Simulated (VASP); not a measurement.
# H8C5O6 in VASP: notebook, part 3 of 3

VASP 6.6.1.

### Step 6. Single point, r2SCAN+D3(BJ)

POSCAR

```
H8C5O6
1.0
    7.4554390000      0.0000000000      0.0000000000
    0.0000000000      7.4554390000      0.0000000000
    0.0000000000      0.0000000000      7.4554390000
C H O
10 16 12
Direct
    0.4658209932      1.0251710194      0.8077861009
    0.3900776333      1.0598973447      0.6669761499
    0.7341217600      0.2911297376      0.1022340871
    0.6020705152      0.2989361190      0.1961386848
    0.8211723012      0.8145194401      0.4746065255
    0.4549698549      0.5796305221      0.7608539215
    0.0171418477      0.8758572097      0.9457524902
    0.1602186001      0.3975486890      0.2824380965
    0.9290398594      0.3606360403      0.6763116163
    0.3948526706      0.8165582201      0.2384165439
    0.3023832668      1.0824580551      0.5557687482
    0.5515436448      0.9983717927      0.9142989434
    0.4776512825      0.2984666631      0.2680593323
    0.8551072579      0.2523258523      0.0409633826
    0.7629195276      0.5724411400      0.4408861772
    0.7600893790      0.9442770573      0.5023714901
    0.4482096896      0.3576717615      0.8713772589
    0.3741831970      0.6609671141      0.6708122754
    0.0180136944      0.6455957858      1.0440699736
    0.0236605785      0.9532101329      0.8203004545
    0.0335593920      0.6283734600      0.3566121324
    0.1568921696      0.3248232599      0.1505343951
    0.7902016233      0.2622514918      0.4787645637
    0.9681388313      0.4926470460      0.7208831029
    0.5216325960      0.6718182524      0.0604122708
    0.2721234792      0.8053181040      0.3165071835
    0.6993149565      0.6947813536      0.4289485837
    0.9821688569      0.7839377400      0.4922312422
    0.3651830563      0.4265342390      0.7988664383
    0.6039080998      0.6193464932      0.8237476023
    0.0257261846      0.7008038024      0.9255792985
    0.0098988135      0.9492130510      1.0892852855
    0.0484210252      0.5351931657      0.2560278476
    0.2412198665      0.3626211683      0.4127724739
    0.8202065633      0.3759805425      0.5260454817
    0.9650672482      0.2169154627      0.7404527084
    0.4292436703      0.6629924811      0.1517549805
    0.4812191475      0.9500714847      0.2180823960
```

INCAR.step1

```
SYSTEM = H8C5O6
PREC = Accurate ; ENCUT = 580
ISMEAR = -1 ; SIGMA = 0.05
LREAL = Auto ; LASPH = .TRUE.
NELM = 120 ; NBANDS = 89
GGA = PE ; ALGO = Normal
EDIFF = 1E-5 ; LWAVE = .TRUE.
LCHARG = .FALSE. ; GGA_COMPAT = .FALSE.
```

INCAR.step2

```
SYSTEM = H8C5O6
PREC = Accurate ; ENCUT = 580
EDIFF = 1E-6 ; ISMEAR = -1
SIGMA = 0.05 ; LREAL = Auto
LASPH = .TRUE. ; NELM = 120
ALGO = Normal ; ISIF = 2
LWAVE = .FALSE. ; LCHARG = .TRUE.
METAGGA = R2SCAN ; LMIXTAU = .TRUE.
IVDW = 12 ; VDW_S6 = 1.0
VDW_S8 = 0.78981345 ; VDW_A1 = 0.49484001
VDW_A2 = 5.73083694 ; LELF = .TRUE.
LVHAR = .TRUE. ; NBANDS = 89
ISTART = 1 ; GGA_COMPAT = .FALSE.
```

KPOINTS

```
Automatic mesh
0
G
  1 1 1
  0 0 0
```

Potentials or basis: VASP PAW PBE potentials, release 64 (C, H, O).

Run with:

```sh
$ cat potpaw_PBE.64/C/POTCAR potpaw_PBE.64/H/POTCAR potpaw_PBE.64/O/POTCAR > POTCAR
$ cp INCAR.step1 INCAR
$ mpirun -np 1 vasp_gam > vasp.out
$ cp INCAR.step2 INCAR
$ mpirun -np 1 vasp_gam > vasp.out
```

It took 7.4 min on 1 thread of Intel Xeon 8481C, shared host; peak memory 0.54 GiB.

The run converged. Its results:

- Free energy: -247.2675 eV
- Pressure: 0.7 GPa
- Largest force: 4.391 eV/Å
- Band gap on the k mesh: 4.83 eV
- Dispersion energy per atom: -0.028 eV

Forces in eV/Å, atoms in the order of the input:
```
C   -0.943  0.560 -2.582
C    0.315 -0.689  1.423
C   -0.842 -0.181  0.974
C    0.212 -0.034 -0.564
C   -0.606  0.086  0.172
C    0.576 -0.579  0.794
C    0.343  0.649 -1.031
C   -2.005  0.620 -3.857
C   -0.755 -0.657 -0.885
C   -0.220 -1.000 -0.970
H    0.206  0.183  0.025
H    0.543 -0.205  1.113
H    0.225  0.143  0.043
H    0.521  0.045 -0.497
H   -1.059  0.729 -0.293
H    0.021  0.269 -0.098
H    0.083 -0.700  0.406
H    0.057  0.416 -0.176
H    0.128 -0.374  0.401
H   -0.062 -0.514 -0.019
H    0.308 -0.641 -0.097
H    0.472 -0.274  0.699
H   -0.435 -1.359 -0.645
H    0.206  0.364  0.258
H    0.527  0.212 -0.041
H   -0.066 -0.057  0.390
O    1.377 -0.912  0.349
O    0.096 -0.073 -0.091
O    0.781  1.437 -0.329
O   -1.548 -0.385 -0.706
O   -0.092 -0.588 -0.652
O   -0.207  0.626  1.388
O   -0.251  1.012  0.399
O    1.499 -0.608  2.652
O    0.926  1.365  1.276
O    0.043  0.367  0.022
O   -0.953 -0.447  0.497
O    0.578  1.192  0.251
```

Stress tensor (GPa, compression positive):
```
-0.82 -0.20  0.12
-0.20  1.94 -0.22
 0.12 -0.22  0.99
```

Levels at points of the mesh, in eV from the valence-band top:
| k point | band 62 | band 63 | band 64 | band 65 | band 66 | band 67 |
| --- | --- | --- | --- | --- | --- | --- |
| (0.00, 0.00, 0.00) | -0.26 | -0.11 | 0.00 | 4.83 | 5.03 | 5.20 |

Caveat: the k points lie up to 0.84 Å⁻¹ apart; the PAW data sets were made with another functional, which shifts forces and pressure a little.

### Step 7. Overview

| cell | cutoff (eV) | gap on the mesh (eV) | pressure (GPa) | largest force (eV/Å) |
| --- | --- | --- | --- | --- |
| as given, atomic positions A | 520 | 5.11 | 0.6 | 0.66 |
| as given, atomic positions B | 520 | 4.69 | -0.7 | 3.79 |
| as given, atomic positions C | 520 | 4.63 | 2.4 | 2.62 |
| as given, atomic positions D | 520 | 4.94 | 2.5 | 2.75 |
| as given, atomic positions E | 580 | 4.83 | 0.7 | 4.39 |

Alike in all rows: task single point; level r2SCAN+D3(BJ); potentials or basis VASP PAW PBE potentials, release 64 (C, H, O); no spin polarisation; k mesh 1 × 1 × 1; smearing fermi-dirac 0.05 eV.

Caveats: all runs use coarse meshes; the PAW data sets were made with another functional, which shifts forces and pressure a little; the atoms stand as in a frame of molecular dynamics (at least some runs).

Absolute energies hang on the potentials; compare differences alone.
